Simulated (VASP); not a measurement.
# TaGePd (Amm2) in VASP: single point with PBE

Aim: the single point of TaGePd with PBE.

All numbers are computed with VASP 6.6.1; they aren't measurements. Logs are shortened: lines on timing, memory, paths and dates and some standing lists are left out, and cuts for length are marked.

**1. The cell of the first run**

The typed cell holds 9 atoms: a = 6.738 Å, b = 6.738 Å, c = 3.631 Å, α = 90.00°, β = 90.00°, γ = 60.00°.

**2. Single point, PBE**

The input, INCAR:

```
PREC = Accurate
ENCUT = 500
EDIFF = 1E-6
ISMEAR = -1
SIGMA = 0.1
LREAL = F
LASPH = T
NELM = 120
ALGO = Normal
ISIF = 2
LWAVE = F
LCHARG = T
GGA = PE
LELF = T
LVHAR = T
NBANDS = 62
GGA_COMPAT = F
```

The input, KPOINTS:

```
Automatic mesh
0
Gamma
  6 6 9
```

The input, POSCAR:

```
TaGePd
1.0
    3.3692040000      5.8356310000      0.0000000000
   -3.3692040000      5.8356310000      0.0000000000
    0.0000000000      0.0000000000      3.6305600000
Ge Pd Ta
3 3 3
Direct
    0.3333000000      0.3334000000      0.0000000000
    0.6667000000      0.6666000000      0.0000000000
    0.0000000000      0.0000000000      0.5000000000
    0.2589000000      0.7411000000      0.0000000000
    0.7411000000      0.0000000000      0.0000000000
    0.0000000000      0.2589000000      0.0000000000
    0.5914000000      0.4086000000      0.5000000000
    0.4086000000      0.0000000000      0.5000000000
    0.0000000000      0.5914000000      0.5000000000
```

Potentials or basis: VASP PAW PBE potentials, release 64 (Ge_d, Pd, Ta_pv).

The run is started by

```sh
$ cat potpaw_PBE.64/Ge_d/POTCAR potpaw_PBE.64/Pd/POTCAR potpaw_PBE.64/Ta_pv/POTCAR > POTCAR
$ mpirun -np 1 vasp_std > vasp.out
```

OUTCAR:

```text
PREC = Accurate
   ENCUT = 500
   EDIFF = 1E-6
   ISMEAR = -1
   LREAL = F
   LASPH = T
   NELM = 120
   ISIF = 2
   GGA = PE

 ion  position               nearest neighbor table
   1  0.333  0.333  0.000-   4 2.53   6 2.53   5 2.53   9 2.73   9 2.73   7 2.73   7 2.73   8 2.73
                             8 2.73
   2  0.667  0.667  0.000-   6 2.53   4 2.53   5 2.53   7 2.73   7 2.73   9 2.73   9 2.73   8 2.73
                             8 2.73
   3  0.000  0.000  0.500-   5 2.52   6 2.52   5 2.52   6 2.52   4 2.52   4 2.52   9 2.75   8 2.75
                             7 2.75
   4  0.259  0.741  0.000-   3 2.52   3 2.52   1 2.53   2 2.53   7 2.88   7 2.88   8 3.02   9 3.02
                             8 3.02   9 3.02   6 3.02   5 3.02
   5  0.741  0.000  0.000-   3 2.52   3 2.52   2 2.53   1 2.53   8 2.88   8 2.88   7 3.02   7 3.02
                             9 3.02   9 3.02   6 3.02   4 3.02
   6  0.000  0.259  0.000-   3 2.52   3 2.52   2 2.53   1 2.53   9 2.88   9 2.88   7 3.02   7 3.02
                             8 3.02   8 3.02   5 3.02   4 3.02
   7  0.591  0.409  0.500-   2 2.73   2 2.73   1 2.73   1 2.73   3 2.75   4 2.88   4 2.88   6 3.02
                             5 3.02   5 3.02   6 3.02   9 3.53   8 3.53   8 3.53   9 3.53
   8  0.409  0.000  0.500-   1 2.73   1 2.73   2 2.73   2 2.73   3 2.75   5 2.88   5 2.88   4 3.02
                             4 3.02   6 3.02   6 3.02   7 3.53   7 3.53   9 3.53   9 3.53
   9  0.000  0.591  0.500-   1 2.73   1 2.73   2 2.73   2 2.73   3 2.75   6 2.88   6 2.88   4 3.02
                             4 3.02   5 3.02   5 3.02   7 3.53   7 3.53   8 3.53   8 3.53

  LATTYP: Found a hexagonal cell.
 ALAT       =     6.7384066931
 C/A-ratio  =     0.5387861204

  Lattice vectors:

 A1 = (   3.3692040000,  -5.8356310000,   0.0000000000)
 A2 = (   3.3692040000,   5.8356310000,   0.0000000000)
 A3 = (   0.0000000000,   0.0000000000,   3.6305600000)

Analysis of symmetry for initial positions (statically):
=====================================================================
 Subroutine PRICEL returns:
 Original cell was already a primitive cell.

 Routine SETGRP: Setting up the symmetry group for a
 hexagonal supercell.

 Subroutine GETGRP returns: Found  4 space group operations
 (whereof  4 operations were pure point group operations)
 out of a pool of 24 trial point group operations.

The static configuration has the point symmetry C_2v.

Analysis of symmetry for dynamics (positions and initial velocities):
=====================================================================
 Subroutine PRICEL returns:
 Original cell was already a primitive cell.

 Routine SETGRP: Setting up the symmetry group for a
 hexagonal supercell.

 Subroutine GETGRP returns: Found  4 space group operations
 (whereof  4 operations were pure point group operations)
 out of a pool of 24 trial point group operations.

The dynamic configuration has the point symmetry C_2v.

 Subroutine INISYM returns: Found  4 space group operations
 (whereof  4 operations are pure point group operations),
 and found     1 'primitive' translations

----------------------------------------------------------------------------------------

                                     Primitive cell

  volume of cell :     142.7640

  direct lattice vectors                    reciprocal lattice vectors
     3.369204000  5.835631000  0.000000000     0.148403006  0.085680537  0.000000000
    -3.369204000  5.835631000  0.000000000    -0.148403006  0.085680537  0.000000000
     0.000000000  0.000000000  3.630560000     0.000000000  0.000000000  0.275439602

  length of vectors
     6.738406693  6.738406693  3.630560000     0.171361042  0.171361042  0.275439602

  position of ions in fractional coordinates (direct lattice)
     0.333300000  0.333400000  0.000000000
     0.666700000  0.666600000  0.000000000
     0.000000000  0.000000000  0.500000000
     0.258900000  0.741100000  0.000000000
     0.741100000  0.000000000  0.000000000
     0.000000000  0.258900000  0.000000000
     0.591400000  0.408600000  0.500000000
     0.408600000  0.000000000  0.500000000
     0.000000000  0.591400000  0.500000000

  ion indices of the primitive-cell ions
   primitive index   ion index
                 1           1
                 2           2
                 3           3
                 4           4
                 5           5
                 6           6
                 7           7
                 8           8
                 9           9

----------------------------------------------------------------------------------------

 KPOINTS: Automatic mesh

Automatic generation of k-mesh.
 Grid dimensions read from file:
 generate k-points for:    6    6    9

 Generating k-lattice:

  Cartesian coordinates                     Fractional coordinates (reciprocal lattice)
     0.024733834  0.014280090  0.000000000     0.166666667 -0.000000000  0.000000000
    -0.024733834  0.014280090  0.000000000    -0.000000000  0.166666667  0.000000000
     0.000000000  0.000000000  0.030604400     0.000000000  0.000000000  0.111111111

  Length of vectors
     0.028560174  0.028560174  0.030604400

  Shift w.r.t. Gamma in fractional coordinates (k-lattice)
     0.000000000  0.000000000  0.000000000

 Subroutine IBZKPT returns following result:
 ===========================================

 Found     65 irreducible k-points:

 Following reciprocal coordinates:
            Coordinates               Weight
  0.000000  0.000000  0.000000      1.000000
  0.166667  0.000000  0.000000      4.000000
  0.000000  0.166667  0.000000      2.000000
  0.333333  0.000000  0.000000      4.000000
  0.000000  0.333333  0.000000      2.000000
  0.500000  0.000000  0.000000      2.000000
[... 16 lines left out ...]
  0.500000  0.166667  0.111111      8.000000
  0.333333  0.500000  0.111111      8.000000
 [... further k-points ...]
   k-points           NKPTS =     65   k-points in BZ     NKDIM =     65   number of bands    NBANDS=     62
   number of dos      NEDOS =    301   number of ions     NIONS =      9
   total plane-waves  NPLWV =  70000
   dimension x,y,z NGX =    50 NGY =   50 NGZ =   28
   dimension x,y,z NGXF=   100 NGYF=  100 NGZF=   56
   ions per type =               3   3   3
   NGX,Y,Z   is equivalent  to a cutoff of  12.34, 12.34, 12.82 a.u.
   NGXF,Y,Z  is equivalent  to a cutoff of  24.67, 24.67, 25.64 a.u.
 SYSTEM =  unknown system
   PREC   = accura    normal or accurate (medium, high low for compatibility)
   ISTART =      0    job   : 0-new  1-cont  2-samecut
   ICHARG =      2    charge: 1-file 2-atom 10-const
   ISPIN  =      1    spin polarized calculation?
   LNONCOLLINEAR =      F non collinear calculations
   LSORBIT =      F    spin-orbit coupling
   LASPH  =      T    aspherical Exc in radial PAW
   ENCUT  =  500.0 eV  36.75 Ry    6.06 a.u.  12.29 12.29  6.62*2*pi/ulx,y,z
   NELM   =    120;   NELMIN=  2; NELMDL= -5     # of ELM steps
   EDIFF  = 0.1E-05   stopping-criterion for ELM
   LREAL  =      F    real-space projection
   EDIFFG = 0.1E-04   stopping-criterion for IOM
   NSW    =      0    number of steps for IOM
   IBRION =     -1    ionic relax: 0-MD 1-quasi-New 2-CG
   NFREE  =      0    steps in history (QN), initial steepest desc. (CG)
   ISIF   =      2    stress and relaxation
   ISYM   =      2    0-nonsym 1-usesym 2-fastsym
   POTIM  = 0.5000    time-step for ionic-motion
   TEBEG  =    0.0;   TEEND  =   0.0 temperature during run
   PSTRESS=    0.0 pullay stress
   NELECT =     105.0000    total number of electrons
   NUPDOWN=      -1.0000    fix difference up-down
   EMIN   =  10.00;   EMAX   =-10.00  energy-range for DOS
   EFERMI =   0.00;   METHOD = LEGACY
   ISMEAR =    -1;   SIGMA  =   0.10  broadening in eV -4-tet -1-fermi 0-gaus
   EFERMI_NEDOS =   21; number of points for ismear=-14 and -15
   IALGO  =     38    algorithm
   IMIX   =      4    mixing-type and parameters
     AMIX     =   0.40;   BMIX     =  1.00
     AMIX_MAG =   1.60;   BMIX_MAG =  1.00
  volume/ion in A,a.u.               =      15.86       107.05
  Fermi-wavevector in a.u.,A,eV,Ry     =   1.477741  2.792526 29.711297  2.183719
  Thomas-Fermi vector in A             =   2.592108
   LORBIT       =      0    0 simple, 1 ext, 2 COOP (PROOUT), +10 PAW based schemes
   GGA     = PE    functional components
   LHFCALC =     F    Hartree Fock is set to
   AEXX    =    0.0000 exact exchange contribution
   IVDW    =     0    specifies the selected vdW correction
   LEPSILON=     F    determine dielectric tensor
   LRPA    =     F    only Hartree local field effects (RPA)
 non-spin polarized calculation
  energy-cutoff  :      500.00
  volume of cell :      142.76
 maximum number of plane-waves:      3667
 NGX is ok and might be reduce to    50
   NGX = 25   NGY = 25   NGZ = 13

 number of electron     105.0000053 magnetization

 Free energy of the ion-electron system (eV)
  ---------------------------------------------------
  ext. energy  EPLUGINS =         0.00000000
  ---------------------------------------------------
  free energy    TOTEN  =       -67.45653364 eV

  energy without entropy =      -67.23559087  energy(sigma->0) =      -67.34606225

 E-fermi :   8.8856     XC(G=0): -12.7660

 val. band max:        8.8406991210   @ k =   0.5000   0.0000   0.2222
 cond. band min:       8.8883716403   @ k =   0.0000   0.1667   0.1111
 fundamental gap:      0.0476725193
 Fermi energy:         8.8855653271

 k-point     1 :       0.0000    0.0000    0.0000
  band No.  band energies     occupation
      1     -26.4347      2.00000
      2     -26.3441      2.00000
      3     -26.3438      2.00000
      4     -26.2676      2.00000
      5     -26.2586      2.00000
      6     -26.2583      2.00000
[... 54 lines left out ...]
     61      10.9383      0.00000
     62      10.9386      0.00000

 k-point     2 :       0.1667    0.0000    0.0000
  band No.  band energies     occupation
      1     -26.4296      2.00000
      2     -26.3481      2.00000
      3     -26.3408      2.00000
      4     -26.2670      2.00000
      5     -26.2633      2.00000
      6     -26.2587      2.00000
[... 1429 lines left out ...]
      6     -26.2691      2.00000
[... 54 lines left out ...]
     61      11.5312      0.00000
     62      12.0660      0.00000

 [... further k-points ...]

------------------------ aborting loop because EDIFF is reached ----------------------------------------

  FORCE on cell =-STRESS in cart. coord.  units (eV):
  Direction    XX          YY          ZZ          XY          YZ          ZX
  --------------------------------------------------------------------------------------
  -------------------------------------------------------------------------------------
  Total        0.3079635      0.3080623      7.1052139      0.0000857      0.0000000      0.0000000
  in kB        3.4561385      3.4572470     79.7386713      0.0009615      0.0000000      0.0000000
  external PRESSURE =      28.8840189 kB  Pullay stress =       0.0000000 kB

 VOLUME and BASIS-vectors are now :
 -----------------------------------------------------------------------------
  energy-cutoff  :      500.00
  volume of cell :      142.76
      direct lattice vectors                 reciprocal lattice vectors
     3.369204000  5.835631000  0.000000000     0.148403006  0.085680537  0.000000000
    -3.369204000  5.835631000  0.000000000    -0.148403006  0.085680537  0.000000000
     0.000000000  0.000000000  3.630560000     0.000000000  0.000000000  0.275439602

 POSITION                                       TOTAL-FORCE (eV/Angst)
 -----------------------------------------------------------------------------------
     -0.00034      3.89062      0.00000         0.004272     -0.002644      0.000000
      0.00034      7.78065      0.00000        -0.004425      0.002378      0.000000
      0.00000      0.00000      1.81528        -0.000050     -0.000087      0.000000
     -1.62463      5.83563      0.00000         0.233787      0.001725      0.000000
      2.49692      4.32479      0.00000        -0.118410     -0.205092      0.000000
     -0.87229      1.51084      0.00000        -0.115400      0.203328      0.000000
      0.61589      5.83563      1.81528        -0.030364     -0.000474      0.000000
      1.37666      2.38444      1.81528         0.015819      0.027399      0.000000
     -1.99255      3.45119      1.81528         0.014771     -0.026533      0.000000
 -----------------------------------------------------------------------------------
    total drift:                               -0.000016     -0.000013      0.000000

  FREE ENERGIE OF THE ION-ELECTRON SYSTEM (eV)
  ---------------------------------------------------
  free  energy   TOTEN  =       -67.4565336379 eV

  energy  without entropy=      -67.2355908703  energy(sigma->0) =      -67.34606225
```

It took 12 min on 1 thread of Intel Xeon Platinum 8259CL at 2.50GHz (Skylake/Cascade Lake), shared host; peak memory 0.56 GiB.

Results:

```yaml
Free_energy: -67.4565 eV
Pressure: 2.9 GPa
Largest_force: 0.237 eV/Å
```

Forces in eV/Å, atoms in the order of the input:
```
Ge   0.004 -0.003  0.000
Ge  -0.004  0.002  0.000
Ge   0.000  0.000  0.000
Pd   0.234  0.002  0.000
Pd  -0.118 -0.205  0.000
Pd  -0.115  0.203  0.000
Ta  -0.030  0.000  0.000
Ta   0.016  0.027  0.000
Ta   0.015 -0.027  0.000
```

Caveat: spin-orbit coupling is left out, which moves the levels of the heavy elements.
